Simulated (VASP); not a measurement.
Runs of VASP 6.6.1 on Ti. It takes space group Im-3m (No. 229, cubic). Conventional cell: a = 3.206 Å, b = 3.206 Å, c = 3.206 Å, α = 90.00°, β = 90.00°, γ = 90.00°. Within 3.7 Å of Ti (site symmetry m-3m) lie 14 Ti at 2.78 to 3.21 Å. This isn't the form of Ti at room conditions, which is hcp.

| fixed moment (μB) | pressure (GPa) | moment (μB) |
| --- | --- | --- |
| 0.6 | (b) | 0.60 |
| 0.3 | 5.3 | 0.30 |
| 0.5 | (a) | 0.50 |
| 0.1 | 5.1 | 0.10 |
| 0.9 | 7.2 | 0.90 |

Alike in all rows: task single point; level PBE; potentials or basis VASP PAW PBE potentials, release 64 (Ti_sv); spin collinear; cell as given; k mesh 22 × 22 × 22; cutoff (eV) 520; smearing gaussian 0.15 eV.

**Question.** Estimate the missing entries.

**Answer.** (a) 5.8; (b) 6.1.

Caveats: the cell stands under pressure; the total moment is fixed, so each spin has its own Fermi level and the state may be an excited one.

Cost: 5 timed runs behind this (PBE single point) took 55 to 72 s of wall time each (median 62 s), on one MPI rank of Intel Xeon 6975P-C (Granite Rapids). Launch command: `mpirun -np 1 vasp_std > vasp.out`. The hosts were shared, so the times are rough.
